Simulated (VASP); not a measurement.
Crystal: SrTiO3.

```
Sr Ti O
1.0
     3.91270    0.00000    0.00000
     0.00000    3.91270    0.00000
     0.00000    0.00000    3.91270
Sr Ti O
1 1 3
Direct
  0.00000 0.00000 0.00000
  0.50000 0.50000 0.50000
  0.50000 0.00000 0.50000
  0.50000 0.50000 0.00000
  0.00000 0.50000 0.50000
```

- Program: VASP 6.6.1
- Task: relaxation of cell and atoms
- Functional: PBE
- Potentials or basis: VASP PAW PBE potentials, release 64 (Sr_sv, Ti_sv, O)
- Cutoff: 600 eV
- k mesh: 4 × 4 × 4
- Occupations: gaussian, width 0.1 eV
- Spin: no spin polarisation

At the start: pressure 3.7 GPa; volume 11.98 Å³/atom.

Where does the relaxation end?

Over 3 steps the energy falls by 2.9 meV/atom and the volume is 12.24 Å³/atom (+2.1 %); space group Pm-3m (No. 221, to 0.1 Å) before and after.

Step by step:
```
step  energy change (eV)  largest force (eV/Å)  pressure (GPa)  volume (Å³)
   1              0.0000                0.0000            3.72        59.90
   2             -0.0032                0.0000           -3.06        62.35
   3             -0.0145                0.0000           -0.01        61.18
```

Final structure:
```yaml
crystal:
  lattice:
    - [3.94036, 0.00000, 0.00000]
    - [0.00000, 3.94036, 0.00000]
    - [0.00000, 0.00000, 3.94036]
  atoms:
    - { symbol: Sr, position: [0.00000, 0.00000, 0.00000] }
    - { symbol: Ti, position: [0.50000, 0.50000, 0.50000] }
    - { symbol: O, position: [0.50000, 0.00000, 0.50000] }
    - { symbol: O, position: [0.50000, 0.50000, 0.00000] }
    - { symbol: O, position: [0.00000, 0.50000, 0.50000] }
```

A run of the PBE cell relaxation behind this (5 atoms in its input) took 31 s of wall time on one MPI rank of Intel Xeon 8481C. Launch command: `mpirun -np 1 vasp_std > vasp.out`. The host was shared, so the time is rough.
